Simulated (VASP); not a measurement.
Input of a VASP 6.6.1 run:

INCAR

```
SYSTEM = Ta3TiGe8
PREC = Accurate
ENCUT = 520
EDIFF = 1E-6
ISMEAR = -1
SIGMA = 0.15
LREAL = .FALSE.
LASPH = .TRUE.
NELM = 100
ALGO = Normal
ISIF = 2
LWAVE = .FALSE.
LCHARG = .FALSE.
GGA = PE
NBANDS = 90
KPAR = 2
```

The input KPOINTS:

```
regular mesh
0
G
  8 8 4
  0 0 0
```

Contents of POSCAR:

```
Ta3TiGe8
1.0
    2.5299466242     -4.3744292084      0.0000000000
    2.5299466242      4.3744292084      0.0000000000
    0.0000000000      0.0000000000      8.9029630217
Ti Ta Ge
1 3 8
Direct
    0.5000000000      0.5000000000      0.0000000000
    0.0000000000      0.5000000000      0.7494468523
    0.5000000000      0.0000000000      0.2505531477
    0.0000000000      0.0000000000      0.5000000000
    0.8334991139      0.6599853167      0.2479020084
    0.3400146833      0.1665008861      0.7520979916
    0.1665008861      0.3400146833      0.2479020084
    0.6599853167      0.8334991139      0.7520979916
    0.6612892756      0.3387107244      0.5000000000
    0.1598882979      0.8401117021      0.0000000000
    0.3387107244      0.6612892756      0.5000000000
    0.8401117021      0.1598882979      0.0000000000
```

Potentials or basis: VASP PAW PBE potentials, release 64 (Ti_sv, Ta_pv, Ge_d).

Launch:

```console
$ cat potpaw_PBE.64/Ti_sv/POTCAR potpaw_PBE.64/Ta_pv/POTCAR potpaw_PBE.64/Ge_d/POTCAR > POTCAR
$ mpirun -np 2 vasp_std > vasp.out
```

**Question.** Predict the pressure.

**Answer.** 0.1 GPa.

**Question.** Predict the band gap on the k mesh.

**Answer.** Zero (an odd number of electrons rules out a gap without spin polarisation).

Caveat: spin-orbit coupling is left out, which moves the levels of the heavy elements; an odd number of electrons without spin polarisation forces a metal; a magnetic or distorted state may lie lower.

Timing: the PBE single point behind this (12 atoms in its input) took 14 min on 2 MPI ranks of Intel Xeon 6975P-C (Granite Rapids). The host was shared, so the time is rough.
